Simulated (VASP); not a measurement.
# SrGa3 (Pm-3m) in VASP: single point with r2SCAN

Aim: the single point of SrGa3 with r2SCAN.

Everything below comes from runs of VASP 6.6.1. Logs are shortened: lines on timing, memory, paths and dates and some standing lists are left out, and cuts for length are marked.

## 1. The cell of the first run

The structure is cubic, space group Pm-3m (No. 221). The conventional cell has a = 4.310 Å, b = 4.310 Å, c = 4.310 Å, α = 90.00°, β = 90.00°, γ = 90.00°. Within 4.0 Å of Sr (site symmetry m-3m) lie 12 Ga at 3.05 Å. Within 4.0 Å of Ga (site symmetry 4/mmm) lie 4 Sr at 3.05 Å and 8 Ga at 3.05 Å.

## 2. Single point, r2SCAN

POSCAR reads:

```
SrGa3
1.0
    4.3102470000      0.0000000000      0.0000000000
    0.0000000000      4.3102470000      0.0000000000
    0.0000000000      0.0000000000      4.3102470000
Sr Ga
1 3
Direct
    0.0000000000      0.0000000000      0.0000000000
    0.0000000000      0.5000000000      0.5000000000
    0.5000000000      0.0000000000      0.5000000000
    0.5000000000      0.5000000000      0.0000000000
```

INCAR.step1 reads:

```
SYSTEM = SrGa3
PREC     = Accurate       ! precision mode
ENCUT    = 550            ! plane-wave cutoff, eV
ISMEAR   = -1             ! smearing method
SIGMA    = 0.1            ! smearing width, eV
LREAL    = .False.        ! projectors in reciprocal space
LASPH    = .True.         ! aspherical terms in the spheres
NELM     = 120            ! most SCF steps
NBANDS   = 32             ! bands
GGA      = PE             ! functional
ALGO     = Normal         ! electronic algorithm
EDIFF    = 1E-5           ! SCF threshold, eV
LWAVE    = .True.         ! write WAVECAR
LCHARG   = .False.        ! write CHGCAR
GGA_COMPAT= .False.
```

INCAR.step2 reads:

```
SYSTEM = SrGa3
PREC     = Accurate       ! precision mode
ENCUT    = 550            ! plane-wave cutoff, eV
EDIFF    = 1E-6           ! SCF threshold, eV
ISMEAR   = -1             ! smearing method
SIGMA    = 0.1            ! smearing width, eV
LREAL    = .False.        ! projectors in reciprocal space
LASPH    = .True.         ! aspherical terms in the spheres
NELM     = 120            ! most SCF steps
ALGO     = Normal         ! electronic algorithm
ISIF     = 2              ! what is computed and relaxed
LWAVE    = .False.        ! write WAVECAR
LCHARG   = .False.        ! write CHGCAR
METAGGA  = R2SCAN         ! meta-GGA
LMIXTAU  = .True.       
NBANDS   = 32             ! bands
ISTART   = 1            
GGA_COMPAT= .False.
```

KPOINTS reads:

```
regular mesh
0
Gamma
  8 8 8
  0 0 0
```

Potentials or basis: VASP PAW PBE potentials, release 64 (Sr_sv, Ga_d).

Launch:

```sh
$ cat potpaw_PBE.64/Sr_sv/POTCAR potpaw_PBE.64/Ga_d/POTCAR > POTCAR
$ cp INCAR.step1 INCAR
$ mpirun -np 1 vasp_std > vasp.out
$ cp INCAR.step2 INCAR
$ mpirun -np 1 vasp_std > vasp.out
```

OUTCAR:

```text
SYSTEM = SrGa3
   PREC = Accurate
   ENCUT = 550
   EDIFF = 1E-6
   ISMEAR = -1
   LREAL = .False.
   LASPH = .True.
   NELM = 120
   ISIF = 2
   METAGGA = R2SCAN
   ISTART = 1

 ion  position               nearest neighbor table
   1  0.000  0.000  0.000-   2 3.05   3 3.05   4 3.05   2 3.05   3 3.05   2 3.05   4 3.05   2 3.05
                             3 3.05   4 3.05   3 3.05   4 3.05
   2  0.000  0.500  0.500-   1 3.05   1 3.05   1 3.05   1 3.05
   3  0.500  0.000  0.500-   1 3.05   1 3.05   1 3.05   1 3.05
   4  0.500  0.500  0.000-   1 3.05   1 3.05   1 3.05   1 3.05

  LATTYP: Found a simple cubic cell.
 ALAT       =     4.3102470000

  Lattice vectors:

 A1 = (   4.3102470000,   0.0000000000,   0.0000000000)
 A2 = (   0.0000000000,   4.3102470000,   0.0000000000)
 A3 = (   0.0000000000,   0.0000000000,   4.3102470000)

Analysis of symmetry for initial positions (statically):
=====================================================================
 Subroutine PRICEL returns:
 Original cell was already a primitive cell.

 Routine SETGRP: Setting up the symmetry group for a
 simple cubic supercell.

 Subroutine GETGRP returns: Found 48 space group operations
 (whereof 48 operations were pure point group operations)
 out of a pool of 48 trial point group operations.

The static configuration has the point symmetry O_h .

Analysis of symmetry for dynamics (positions and initial velocities):
=====================================================================
 Subroutine PRICEL returns:
 Original cell was already a primitive cell.

 Routine SETGRP: Setting up the symmetry group for a
 simple cubic supercell.

 Subroutine GETGRP returns: Found 48 space group operations
 (whereof 48 operations were pure point group operations)
 out of a pool of 48 trial point group operations.

The dynamic configuration has the point symmetry O_h .

 Subroutine INISYM returns: Found 48 space group operations
 (whereof 48 operations are pure point group operations),
 and found     1 'primitive' translations

----------------------------------------------------------------------------------------

                                     Primitive cell

  volume of cell :      80.0768

  direct lattice vectors                    reciprocal lattice vectors
     4.310247000  0.000000000  0.000000000     0.232005266  0.000000000  0.000000000
     0.000000000  4.310247000  0.000000000     0.000000000  0.232005266  0.000000000
     0.000000000  0.000000000  4.310247000     0.000000000  0.000000000  0.232005266

  length of vectors
     4.310247000  4.310247000  4.310247000     0.232005266  0.232005266  0.232005266

  position of ions in fractional coordinates (direct lattice)
     0.000000000  0.000000000  0.000000000
     0.000000000  0.500000000  0.500000000
     0.500000000  0.000000000  0.500000000
     0.500000000  0.500000000  0.000000000

  ion indices of the primitive-cell ions
   primitive index   ion index
                 1           1
                 2           2
                 3           3
                 4           4

----------------------------------------------------------------------------------------

 KPOINTS: regular mesh

Automatic generation of k-mesh.
 Grid dimensions read from file:
 generate k-points for:    8    8    8

 Generating k-lattice:

  Cartesian coordinates                     Fractional coordinates (reciprocal lattice)
     0.029000658  0.000000000  0.000000000     0.125000000  0.000000000  0.000000000
     0.000000000  0.029000658  0.000000000     0.000000000  0.125000000  0.000000000
     0.000000000  0.000000000  0.029000658     0.000000000  0.000000000  0.125000000

  Length of vectors
     0.029000658  0.029000658  0.029000658

  Shift w.r.t. Gamma in fractional coordinates (k-lattice)
     0.000000000  0.000000000  0.000000000

 Subroutine IBZKPT returns following result:
 ===========================================

 Found     35 irreducible k-points:

 Following reciprocal coordinates:
            Coordinates               Weight
  0.000000  0.000000  0.000000      1.000000
  0.125000  0.000000  0.000000      6.000000
  0.250000  0.000000  0.000000      6.000000
  0.375000  0.000000  0.000000      6.000000
  0.500000  0.000000  0.000000      3.000000
  0.125000  0.125000  0.000000     12.000000
[... 16 lines left out ...]
  0.375000  0.375000  0.125000     24.000000
  0.500000  0.375000  0.125000     24.000000
 [... further k-points ...]
   k-points           NKPTS =     35   k-points in BZ     NKDIM =     35   number of bands    NBANDS=     32
   number of dos      NEDOS =    301   number of ions     NIONS =      4
   total plane-waves  NPLWV =  46656
   dimension x,y,z NGX =    36 NGY =   36 NGZ =   36
   dimension x,y,z NGXF=    72 NGYF=   72 NGZF=   72
   ions per type =               1   3
   NGX,Y,Z   is equivalent  to a cutoff of  13.89, 13.89, 13.89 a.u.
   NGXF,Y,Z  is equivalent  to a cutoff of  27.77, 27.77, 27.77 a.u.
 SYSTEM =  SrGa3
   PREC   = accura    normal or accurate (medium, high low for compatibility)
   ISTART =      1    job   : 0-new  1-cont  2-samecut
   ICHARG =      0    charge: 1-file 2-atom 10-const
   ISPIN  =      1    spin polarized calculation?
   LNONCOLLINEAR =      F non collinear calculations
   LSORBIT =      F    spin-orbit coupling
   LASPH  =      T    aspherical Exc in radial PAW
   ENCUT  =  550.0 eV  40.42 Ry    6.36 a.u.   8.24  8.24  8.24*2*pi/ulx,y,z
   NELM   =    120;   NELMIN=  2; NELMDL=  0     # of ELM steps
   EDIFF  = 0.1E-05   stopping-criterion for ELM
   LREAL  =      F    real-space projection
   EDIFFG = 0.1E-04   stopping-criterion for IOM
   NSW    =      0    number of steps for IOM
   IBRION =     -1    ionic relax: 0-MD 1-quasi-New 2-CG
   NFREE  =      0    steps in history (QN), initial steepest desc. (CG)
   ISIF   =      2    stress and relaxation
   ISYM   =      2    0-nonsym 1-usesym 2-fastsym
   POTIM  = 0.5000    time-step for ionic-motion
   TEBEG  =    0.0;   TEEND  =   0.0 temperature during run
   PSTRESS=    0.0 pullay stress
   NELECT =      49.0000    total number of electrons
   NUPDOWN=      -1.0000    fix difference up-down
   EMIN   =  10.00;   EMAX   =-10.00  energy-range for DOS
   EFERMI =   0.00;   METHOD = LEGACY
   ISMEAR =    -1;   SIGMA  =   0.10  broadening in eV -4-tet -1-fermi 0-gaus
   EFERMI_NEDOS =   21; number of points for ismear=-14 and -15
   IALGO  =     38    algorithm
   IMIX   =      4    mixing-type and parameters
     AMIX     =   0.40;   BMIX     =  1.00
     AMIX_MAG =   1.60;   BMIX_MAG =  1.00
  volume/ion in A,a.u.               =      20.02       135.10
  Fermi-wavevector in a.u.,A,eV,Ry     =   1.389861  2.626456 26.282559  1.931714
  Thomas-Fermi vector in A             =   2.513851
   LORBIT       =      0    0 simple, 1 ext, 2 COOP (PROOUT), +10 PAW based schemes
   METAGGA = R2SCAN    functional components
   LHFCALC =     F    Hartree Fock is set to
   AEXX    =    0.0000 exact exchange contribution
   IVDW    =     0    specifies the selected vdW correction
   LEPSILON=     F    determine dielectric tensor
   LRPA    =     F    only Hartree local field effects (RPA)
 non-spin polarized calculation
  energy-cutoff  :      550.00
  volume of cell :       80.08
 maximum number of plane-waves:      2365
 NGX is ok and might be reduce to    36

 number of electron      49.0000050 magnetization

 Free energy of the ion-electron system (eV)
  ---------------------------------------------------
  ext. energy  EPLUGINS =         0.00000000
  ---------------------------------------------------
  free energy    TOTEN  =       -49.94545829 eV

  energy without entropy =      -49.87861750  energy(sigma->0) =      -49.91203789

 E-fermi :   5.0377     XC(G=0): -11.8227

 val. band max:        5.0364469263   @ k =   0.3750   0.1250   0.0000
 cond. band min:       5.0414588682   @ k =   0.5000   0.3750   0.0000
 fundamental gap:      0.0050119420
 Fermi energy:         5.0377106466

 k-point     1 :       0.0000    0.0000    0.0000
  band No.  band energies     occupation
      1     -30.5861      2.00000
      2     -12.1777      2.00000
      3     -12.1777      2.00000
      4     -12.1777      2.00000
      5     -10.3032      2.00000
      6     -10.3032      2.00000
[... 24 lines left out ...]
     31       9.6274      0.00000
     32       9.6940      0.00000

 k-point     2 :       0.1250    0.0000    0.0000
  band No.  band energies     occupation
      1     -30.5850      2.00000
      2     -12.2224      2.00000
      3     -12.1829      2.00000
      4     -12.1829      2.00000
      5     -10.3002      2.00000
      6     -10.2891      2.00000
[... 24 lines left out ...]
     31      10.8276      0.00000
     32      11.0847      0.00000

 k-point     3 :       0.2500    0.0000    0.0000
  band No.  band energies     occupation
      1     -30.5822      2.00000
      2     -12.3258      2.00000
      3     -12.1950      2.00000
      4     -12.1950      2.00000
      5     -10.2922      2.00000
      6     -10.2504      2.00000
[... 24 lines left out ...]
     31      11.1890      0.00000
     32      12.1789      0.00000

 k-point     4 :       0.3750    0.0000    0.0000
  band No.  band energies     occupation
      1     -30.5794      2.00000
      2     -12.4237      2.00000
      3     -12.2068      2.00000
      4     -12.2068      2.00000
      5     -10.2833      2.00000
      6     -10.2042      2.00000
[... 654 lines left out ...]
     31      11.4770      0.00000
     32      11.5435      0.00000

 k-point    23 :       0.3750    0.3750    0.1250
  band No.  band energies     occupation
      1     -30.5724      2.00000
      2     -12.3795      2.00000
      3     -12.3541      2.00000
      4     -12.2421      2.00000
      5     -10.2321      2.00000
      6     -10.2209      2.00000
[... 24 lines left out ...]
     31      11.3819      0.00000
     32      12.4855      0.00000

 k-point    24 :       0.5000    0.3750    0.1250
  band No.  band energies     occupation
      1     -30.5713      2.00000
      2     -12.3920      2.00000
      3     -12.3585      2.00000
      4     -12.2443      2.00000
      5     -10.2199      2.00000
      6     -10.2143      2.00000
[... 24 lines left out ...]
     31      11.5450      0.00000
     32      12.4685      0.00000

 [... further k-points ...]

------------------------ aborting loop because EDIFF is reached ----------------------------------------

  FORCE on cell =-STRESS in cart. coord.  units (eV):
  Direction    XX          YY          ZZ          XY          YZ          ZX
  --------------------------------------------------------------------------------------
  -------------------------------------------------------------------------------------
  Total        3.3943703      3.3943703      3.3943703      0.0000000     -0.0000000      0.0000000
  in kB       67.9146289     67.9146289     67.9146289      0.0000000     -0.0000000      0.0000000
  external PRESSURE =      67.9146289 kB  Pullay stress =       0.0000000 kB

 VOLUME and BASIS-vectors are now :
 -----------------------------------------------------------------------------
  energy-cutoff  :      550.00
  volume of cell :       80.08
      direct lattice vectors                 reciprocal lattice vectors
     4.310247000  0.000000000  0.000000000     0.232005266  0.000000000  0.000000000
     0.000000000  4.310247000  0.000000000     0.000000000  0.232005266  0.000000000
     0.000000000  0.000000000  4.310247000     0.000000000  0.000000000  0.232005266

 POSITION                                       TOTAL-FORCE (eV/Angst)
 -----------------------------------------------------------------------------------
      0.00000      0.00000      0.00000         0.000000      0.000000      0.000000
      0.00000      2.15512      2.15512         0.000000      0.000000      0.000000
      2.15512      0.00000      2.15512         0.000000      0.000000      0.000000
      2.15512      2.15512      0.00000         0.000000      0.000000      0.000000
 -----------------------------------------------------------------------------------
    total drift:                                0.000000      0.000000      0.000000

  FREE ENERGIE OF THE ION-ELECTRON SYSTEM (eV)
  ---------------------------------------------------
  free  energy   TOTEN  =       -49.9454582941 eV

  energy  without entropy=      -49.8786174959  energy(sigma->0) =      -49.91203789
```

It took 5 min on 1 thread of Intel Xeon (Emerald Rapids), shared host; peak memory 0.26 GiB.

What came out:

```
Free energy            : -49.9455 eV
Pressure               : 6.8 GPa
Band gap on the k mesh : zero (an odd number of electrons rules out a gap without spin polarisation)
```

Caveat: the cell stands under pressure; the PAW data sets were made with another functional, which shifts forces and pressure a little.
